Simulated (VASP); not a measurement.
# WC (P1) in VASP: a series of runs

The runs below take WC through single point, with PBE.

Program: VASP 6.6.1. These are calculated values, not measurements. Logs are shortened: lines on timing, memory, paths and dates and some standing lists are left out, and cuts for length are marked.

## (1) The cell of the first run

The typed cell holds 16 atoms: a = 5.696 Å, b = 5.464 Å, c = 5.703 Å, α = 90.00°, β = 90.00°, γ = 90.00°.

## (2) Single point, PBE

INCAR

```
PREC = Accurate
ENCUT = 520
EDIFF = 1E-6
ISMEAR = -1
SIGMA = 0.36
LREAL = Auto
LASPH = True
NELM = 100
ALGO = Normal
ISIF = 2
LWAVE = False
LCHARG = True
GGA = PE
LELF = True
LVHAR = True
NBANDS = 86
```

KPOINTS

```
regular mesh
0
Gamma
  2 2 2
```

POSCAR

```
WC
1.0
   -2.8482490000     -4.9333110000      0.0000000000
    4.7321680000     -2.7321180000      0.0000000000
    0.0000000000      0.0000000000      5.7027800000
W C
8 8
Direct
    0.7381482617      0.4750106184      0.0084344828
    0.7736184203      0.5009665532      0.5420514205
    0.5281252984     -0.0161802470      0.0193940499
    0.5005486412     -0.0289746335      0.5190450973
    0.2328667336      0.4426221641      0.0523078218
    0.2647998091      0.5238647046      0.5203602454
    0.0418417202     -0.0287023542      0.0106439316
   -0.0244441994     -0.0207564834      0.5133110518
    0.4976955787      0.6227084360      0.2813364710
    0.4903003345      0.6590842585      0.8021877049
    0.2448376066      0.1496055229      0.2586808539
    0.2971468454      0.1334796663      0.7276801841
   -0.0296098859      0.6829773736      0.2635381340
    0.0089237399      0.6666536423      0.7483017055
    0.7421055562      0.0914171704      0.2403564577
    0.7506172384      0.1387830691      0.7596996553
```

Potentials or basis: VASP PAW PBE potentials, release 64 (W_sv, C).

Run with:

```sh
cat potpaw_PBE.64/W_sv/POTCAR potpaw_PBE.64/C/POTCAR > POTCAR
mpirun -np 1 vasp_std > vasp.out
```

OUTCAR:

```text
PREC = Accurate
   ENCUT = 520
   EDIFF = 1E-6
   ISMEAR = -1
   LREAL = Auto
   LASPH = True
   NELM = 100
   ISIF = 2
   GGA = PE

 ion  position               nearest neighbor table
   1  0.738  0.475  0.008-  10 2.09   9 2.22  13 2.27  16 2.32  14 2.38  15 2.48   2 2.67   5 2.83
                             5 2.89   3 2.94   3 3.03   2 3.05   7 3.22   7 3.25
   2  0.774  0.501  0.542-  14 2.00  13 2.18   9 2.26  16 2.34  10 2.36   1 2.67   6 2.80   8 2.86
                             6 2.90   4 3.01   1 3.05   8 3.08   4 3.29
   3  0.528  0.984  0.019-  15 1.85  16 2.13  10 2.17  12 2.27  11 2.30   9 2.48   7 2.77   4 2.85
                             4 2.86   7 2.93   1 2.94   5 3.02   1 3.03   5 3.41
   4  0.501  0.971  0.519-  12 1.88  16 2.18  15 2.20  11 2.30   9 2.34  10 2.35   8 2.71   6 2.79
                             3 2.85   3 2.86   8 2.99   2 3.01   2 3.29   6 3.31
   5  0.233  0.443  0.052-  11 1.99   9 2.22  13 2.33  10 2.36  14 2.48  12 2.53   6 2.71   7 2.81
                             1 2.83   1 2.89   3 3.02   6 3.07   7 3.10   3 3.41
   6  0.265  0.524  0.520-   9 1.98  14 2.10  10 2.19  13 2.39  12 2.45  11 2.53   5 2.71   4 2.79
                             2 2.80   2 2.90   8 2.98   5 3.07   4 3.31   8 3.40
   7  0.042  0.971  0.011-  11 2.07  13 2.17  14 2.25  15 2.25  12 2.35  16 2.37   3 2.77   5 2.81
                             8 2.86   8 2.89   3 2.93   5 3.10   1 3.22   1 3.25
   8  0.976  0.979  0.513-  16 2.09  15 2.14  13 2.16  14 2.18  11 2.31  12 2.36   4 2.71   2 2.86
                             7 2.86   7 2.89   6 2.98   4 2.99   2 3.08   6 3.40
   9  0.498  0.623  0.281-   6 1.98   1 2.22   5 2.22   2 2.26   4 2.34   3 2.48
  10  0.490  0.659  0.802-   1 2.09   3 2.17   6 2.19   4 2.35   2 2.36   5 2.36
  11  0.245  0.150  0.259-   5 1.99   7 2.07   4 2.30   3 2.30   8 2.31   6 2.53
  12  0.297  0.133  0.728-   4 1.88   3 2.27   7 2.35   8 2.36   6 2.45   5 2.53
  13  0.970  0.683  0.264-   8 2.16   7 2.17   2 2.18   1 2.27   5 2.33   6 2.39
  14  0.009  0.667  0.748-   2 2.00   6 2.10   8 2.18   7 2.25   1 2.38   5 2.48
  15  0.742  0.091  0.240-   3 1.85   8 2.14   4 2.20   7 2.25   1 2.48
  16  0.751  0.139  0.760-   8 2.09   3 2.13   4 2.18   1 2.32   2 2.34   7 2.37

  LATTYP: Found a simple orthorhombic cell.
 ALAT       =     5.4642367030
 B/A-ratio  =     1.0425055612
 C/A-ratio  =     1.0436553740

  Lattice vectors:

 A1 = (  -4.7321680000,   2.7321180000,   0.0000000000)
 A2 = (  -2.8482490000,  -4.9333110000,   0.0000000000)
 A3 = (   0.0000000000,   0.0000000000,   5.7027800000)

Analysis of symmetry for initial positions (statically):
=====================================================================
 Subroutine PRICEL returns:
 Original cell was already a primitive cell.

 Routine SETGRP: Setting up the symmetry group for a
 simple orthorhombic supercell.

 Subroutine GETGRP returns: Found  1 space group operations
 (whereof  1 operations were pure point group operations)
 out of a pool of  8 trial point group operations.

The static configuration has the point symmetry C_1 .

Analysis of symmetry for dynamics (positions and initial velocities):
=====================================================================
 Subroutine PRICEL returns:
 Original cell was already a primitive cell.

 Routine SETGRP: Setting up the symmetry group for a
 simple orthorhombic supercell.

 Subroutine GETGRP returns: Found  1 space group operations
 (whereof  1 operations were pure point group operations)
 out of a pool of  8 trial point group operations.

The dynamic configuration has the point symmetry C_1 .

 Subroutine INISYM returns: Found  1 space group operations
 (whereof  1 operations are pure point group operations),
 and found     1 'primitive' translations

----------------------------------------------------------------------------------------

                                     Primitive cell

  volume of cell :     177.5105

  direct lattice vectors                    reciprocal lattice vectors
    -2.848249000 -4.933311000  0.000000000    -0.087773227 -0.152027714  0.000000000
     4.732168000 -2.732118000  0.000000000     0.158489723 -0.091504102  0.000000000
     0.000000000  0.000000000  5.702780000     0.000000000  0.000000000  0.175353073

  length of vectors
     5.696497151  5.464236703  5.702780000     0.175546476  0.183008177  0.175353073

  position of ions in fractional coordinates (direct lattice)
     0.738148262  0.475010618  0.008434483
     0.773618420  0.500966553  0.542051421
     0.528125298  0.983819753  0.019394050
     0.500548641  0.971025367  0.519045097
     0.232866734  0.442622164  0.052307822
     0.264799809  0.523864705  0.520360245
[... 8 lines left out ...]
     0.742105556  0.091417170  0.240356458
     0.750617238  0.138783069  0.759699655

  ion indices of the primitive-cell ions
   primitive index   ion index
                 1           1
                 2           2
                 3           3
                 4           4
                 5           5
                 6           6
[... 8 lines left out ...]
                15          15
                16          16

----------------------------------------------------------------------------------------

 KPOINTS: regular mesh

Automatic generation of k-mesh.
 Grid dimensions read from file:
 generate k-points for:    2    2    2

 Generating k-lattice:

  Cartesian coordinates                     Fractional coordinates (reciprocal lattice)
    -0.043886613 -0.076013857  0.000000000     0.500000000 -0.000000000  0.000000000
     0.079244861 -0.045752051  0.000000000     0.000000000  0.500000000  0.000000000
     0.000000000  0.000000000  0.087676537     0.000000000  0.000000000  0.500000000

  Length of vectors
     0.087773238  0.091504089  0.087676537

  Shift w.r.t. Gamma in fractional coordinates (k-lattice)
     0.000000000  0.000000000  0.000000000

 Subroutine IBZKPT returns following result:
 ===========================================

 Found      8 irreducible k-points:

 Following reciprocal coordinates:
            Coordinates               Weight
  0.000000  0.000000  0.000000      1.000000
  0.500000 -0.000000  0.000000      1.000000
 -0.000000  0.500000  0.000000      1.000000
  0.500000  0.500000  0.000000      1.000000
  0.000000  0.000000  0.500000      1.000000
  0.500000 -0.000000  0.500000      1.000000
 -0.000000  0.500000  0.500000      1.000000
  0.500000  0.500000  0.500000      1.000000
   k-points           NKPTS =      8   k-points in BZ     NKDIM =      8   number of bands    NBANDS=     86
   number of dos      NEDOS =    301   number of ions     NIONS =     16
   total plane-waves  NPLWV =  74088
   dimension x,y,z NGX =    42 NGY =   42 NGZ =   42
   dimension x,y,z NGXF=    84 NGYF=   84 NGZF=   84
   ions per type =               8   8
   NGX,Y,Z   is equivalent  to a cutoff of  12.26, 12.78, 12.24 a.u.
   NGXF,Y,Z  is equivalent  to a cutoff of  24.51, 25.56, 24.49 a.u.
 SYSTEM =  unknown system
   PREC   = accura    normal or accurate (medium, high low for compatibility)
   ISTART =      0    job   : 0-new  1-cont  2-samecut
   ICHARG =      2    charge: 1-file 2-atom 10-const
   ISPIN  =      1    spin polarized calculation?
   LNONCOLLINEAR =      F non collinear calculations
   LSORBIT =      F    spin-orbit coupling
   LASPH  =      T    aspherical Exc in radial PAW
   ENCUT  =  520.0 eV  38.22 Ry    6.18 a.u.  10.59 10.16 10.60*2*pi/ulx,y,z
   NELM   =    100;   NELMIN=  2; NELMDL= -5     # of ELM steps
   EDIFF  = 0.1E-05   stopping-criterion for ELM
   LREAL  =      T    real-space projection
   EDIFFG = 0.1E-04   stopping-criterion for IOM
   NSW    =      0    number of steps for IOM
   IBRION =     -1    ionic relax: 0-MD 1-quasi-New 2-CG
   NFREE  =      0    steps in history (QN), initial steepest desc. (CG)
   ISIF   =      2    stress and relaxation
   ISYM   =      2    0-nonsym 1-usesym 2-fastsym
   POTIM  = 0.5000    time-step for ionic-motion
   TEBEG  =    0.0;   TEEND  =   0.0 temperature during run
   PSTRESS=    0.0 pullay stress
   NELECT =     144.0000    total number of electrons
   NUPDOWN=      -1.0000    fix difference up-down
   EMIN   =  10.00;   EMAX   =-10.00  energy-range for DOS
   EFERMI =   0.00;   METHOD = LEGACY
   ISMEAR =    -1;   SIGMA  =   0.36  broadening in eV -4-tet -1-fermi 0-gaus
   EFERMI_NEDOS =   21; number of points for ismear=-14 and -15
   IALGO  =     38    algorithm
   IMIX   =      4    mixing-type and parameters
     AMIX     =   0.40;   BMIX     =  1.00
     AMIX_MAG =   1.60;   BMIX_MAG =  1.00
  volume/ion in A,a.u.               =      11.09        74.87
  Fermi-wavevector in a.u.,A,eV,Ry     =   1.526819  2.885270 31.717594  2.331177
  Thomas-Fermi vector in A             =   2.634800
   LORBIT       =      0    0 simple, 1 ext, 2 COOP (PROOUT), +10 PAW based schemes
   GGA     = PE    functional components
[... 5 lines left out ...]
 non-spin polarized calculation
  energy-cutoff  :      520.00
  volume of cell :      177.51
 maximum number of plane-waves:      4810
   NGX = 21   NGY = 21   NGZ = 21

 number of electron     144.0000004 magnetization

 Free energy of the ion-electron system (eV)
  ---------------------------------------------------
  ext. energy  EPLUGINS =         0.00000000
  ---------------------------------------------------
  free energy    TOTEN  =      -171.96798085 eV

  energy without entropy =     -169.61912962  energy(sigma->0) =     -170.79355523

 E-fermi :  10.6254     XC(G=0): -13.3709

 val. band max:       10.5955383422   @ k =   0.0000   0.0000   0.0000
 cond. band min:      10.6512496742   @ k =  -0.0000   0.5000   0.0000
 fundamental gap:      0.0557113320
 Fermi energy:        10.6253761266

 k-point     1 :       0.0000    0.0000    0.0000
  band No.  band energies     occupation
      1     -63.8839      2.00000
      2     -63.8462      2.00000
      3     -63.8159      2.00000
      4     -63.7835      2.00000
      5     -63.6898      2.00000
      6     -63.6693      2.00000
[... 685 lines left out ...]
     83      13.5141      0.00065
     84      13.5667      0.00057
 [bands above 84 left out]

------------------------ aborting loop because EDIFF is reached ----------------------------------------

  FORCE on cell =-STRESS in cart. coord.  units (eV):
  Direction    XX          YY          ZZ          XY          YZ          ZX
  --------------------------------------------------------------------------------------
  -------------------------------------------------------------------------------------
  Total      -12.4063582     14.2205140     11.1325188     16.2924512     -5.0224266      3.2619399
  in kB     -111.9775319    128.3517727    100.4800891    147.0527004    -45.3315091     29.4416759
  external PRESSURE =      38.9514433 kB  Pullay stress =       0.0000000 kB

 VOLUME and BASIS-vectors are now :
 -----------------------------------------------------------------------------
  energy-cutoff  :      520.00
  volume of cell :      177.51
      direct lattice vectors                 reciprocal lattice vectors
    -2.848249000 -4.933311000  0.000000000    -0.087773227 -0.152027714  0.000000000
     4.732168000 -2.732118000  0.000000000     0.158489723 -0.091504102  0.000000000
     0.000000000  0.000000000  5.702780000     0.000000000  0.000000000  0.175353073

 POSITION                                       TOTAL-FORCE (eV/Angst)
 -----------------------------------------------------------------------------------
      0.14540     -4.93930      0.04810        -0.643229     -0.901180      2.671795
      0.16720     -5.18520      3.09120         0.055165      3.659710     -3.172325
      3.15137     -5.29332      0.11060         0.613660      5.241085     -2.652488
      3.16937     -5.12232      2.96000        -1.649573     -0.653929     -2.434256
      1.43130     -2.35810      0.29830         2.750978     -3.311147     -4.032840
      1.72480     -2.73760      2.96750        -2.607880      3.536436      2.358653
[... 8 lines left out ...]
     -1.68110     -3.91080      1.37070         1.061306     -4.899057      3.376727
     -1.48120     -4.08220      4.33240         0.373107     -1.396210      0.591176
 -----------------------------------------------------------------------------------
    total drift:                               -0.011901     -0.009960      0.022594

  FREE ENERGIE OF THE ION-ELECTRON SYSTEM (eV)
  ---------------------------------------------------
  free  energy   TOTEN  =      -171.9679808484 eV

  energy  without entropy=     -169.6191296183  energy(sigma->0) =     -170.79355523
```

It took 3.5 min on 1 thread of Intel Xeon Platinum 8259CL at 2.50GHz (Skylake/Cascade Lake), shared host; peak memory 0.3 GiB.

Results:

- Free energy: -171.9680 eV
- Pressure: 3.9 GPa
- Largest force: 6.721 eV/Å
- Band gap on the k mesh: zero (bands 72 and 73 overlap by 0.74 eV)

Forces in eV/Å, atoms in the order of the input:
```
W   -0.643 -0.901  2.672
W    0.055  3.660 -3.172
W    0.614  5.241 -2.652
W   -1.650 -0.654 -2.434
W    2.751 -3.311 -4.033
W   -2.608  3.536  2.359
W    1.981  3.690 -0.680
W   -1.291 -4.164 -0.486
C    0.219 -2.059 -1.491
C   -0.907 -0.287 -2.006
C   -1.875 -0.306  1.597
C    4.770  2.553  3.987
C   -2.979 -0.355 -0.150
C    0.128 -0.348  2.522
C    1.061 -4.899  3.377
C    0.373 -1.396  0.591
```

Caveat: the k points lie up to 0.57 Å⁻¹ apart, too coarse for converged energies and pressures of a metal; the atoms stand as in a frame of molecular dynamics; so wide a smearing shifts energies and pressures; spin-orbit coupling is left out, which moves the levels of the heavy elements; forces of over 1 eV/Å act on the atoms, so gaps and moduli don't describe the material at rest.

## (3) Single point, PBE

This run uses another cell than the first one, of 11.33 Å³/atom.

INCAR

```
SYSTEM = WC
ALGO = Normal
EDIFF = 1E-7
ENCUT = 520
GGA = PE
ISIF = 2
ISMEAR = -1
LASPH = .True.
LCHARG = .True.
LELF = .True.
LREAL = Auto
LVHAR = .True.
LWAVE = .False.
NBANDS = 86
NELM = 100
PREC = Accurate
SIGMA = 0.36
```

KPOINTS

```
k-points
0
Gamma
  2 2 2
  0 0 0
```

POSCAR

```
WC
1.0
   -2.9414970000     -5.0948210000      0.0000000000
    4.4770460000     -2.5848240000      0.0000000000
    0.0000000000      0.0000000000      5.9613210000
W C
8 8
Direct
    0.7343682294      0.5173370887      0.0285507189
    0.7838331658      0.5092069426      0.5478315964
    0.5309121677     -0.0243739849      0.0136211420
    0.4923600526     -0.0156630918      0.5096185896
    0.2690601268      0.3973913951      0.0145940807
    0.2653606218      0.5459308376      0.5119335127
    0.0130069129     -0.0474956488      0.0348412709
   -0.0152988714      0.0340622848      0.5073372160
    0.5391242390      0.6863749739      0.2736977257
    0.5502238523      0.7033391685      0.7589760726
    0.2158172010      0.1732226225      0.2588687977
    0.2960988378      0.1137522025      0.7665247350
    0.0015394318      0.6767025030      0.2552286649
    0.0570501745      0.6602149983      0.7758012025
    0.7397621238      0.2138034918      0.3000006207
    0.7424551314      0.1403670057      0.7464788425
```

Potentials or basis: VASP PAW PBE potentials, release 64 (W_sv, C).

Run with:

```sh
cat potpaw_PBE.64/W_sv/POTCAR potpaw_PBE.64/C/POTCAR > POTCAR
mpirun -np 1 vasp_std > vasp.out
```

Run time: 4.9 min. Hardware: 1 thread of Intel Xeon Platinum 8259CL at 2.50GHz (Skylake/Cascade Lake), shared host; peak memory 0.33 GiB.

Results (log left out):

- Free energy: -170.6676 eV
- Pressure: -0.4 GPa
- Largest force: 8.003 eV/Å
- Band gap on the k mesh: zero (bands 72 and 73 overlap by 0.03 eV)

Forces on the atoms (eV/Å):
```
W   -4.353 -0.857 -0.172
W    1.864  0.843 -2.382
W    1.923 -0.736  0.677
W    1.717 -3.825 -0.177
W    6.916 -3.133 -2.529
W   -3.017  2.239 -0.104
W    2.263 -0.840 -3.989
W   -4.336 -0.627  1.324
C   -0.057  1.892  0.618
C   -2.040  2.502 -0.377
C   -2.126 -0.345  2.830
C    3.324  1.772  1.185
C   -1.622  0.424  2.791
C    0.429  1.581  0.232
C   -1.624  0.956 -1.346
C    0.738 -1.847  1.418
```

Stress tensor (GPa, compression positive):
```
  7.43  -2.55   0.80
 -2.55   2.87   5.44
  0.80   5.44 -11.49
```

Levels at points of the mesh, in eV from the Fermi level:
```csv
k point,band 69,band 70,band 71,band 72,band 73,band 74,band 75,band 76
"(0.00, 0.00, 0.00)",-0.81,-0.52,-0.51,-0.02,0.04,0.14,0.42,0.95
"(0.50, 0.00, 0.00)",-1.03,-0.91,-0.12,-0.02,0.01,0.52,0.62,0.85
"(0.00, 0.50, 0.00)",-1.22,-0.91,-0.22,0.00,0.64,1.10,1.14,1.36
"(0.50, 0.50, 0.00)",-1.62,-1.16,-0.60,-0.59,0.66,0.80,0.91,1.23
"(0.00, 0.00, 0.50)",-1.12,-0.89,-0.28,-0.11,0.28,0.60,0.87,0.97
"(0.50, 0.00, 0.50)",-1.16,-0.96,-0.58,-0.32,-0.02,0.68,0.73,0.83
"(0.00, 0.50, 0.50)",-1.41,-0.97,-0.79,-0.62,0.16,0.40,0.77,0.97
"(0.50, 0.50, 0.50)",-1.19,-0.94,-0.72,-0.31,0.29,0.48,0.95,1.11
```

Caveat: the k points lie up to 0.61 Å⁻¹ apart; the atoms stand as in a frame of molecular dynamics; so wide a smearing shifts energies and pressures; spin-orbit coupling is left out, which moves the levels of the heavy elements; forces of over 1 eV/Å act on the atoms, so gaps and moduli don't describe the material at rest.

(Part 1 of 2 ends here.)

The gap in the log of VASP goes by the Fermi energy; the results here count the filled bands.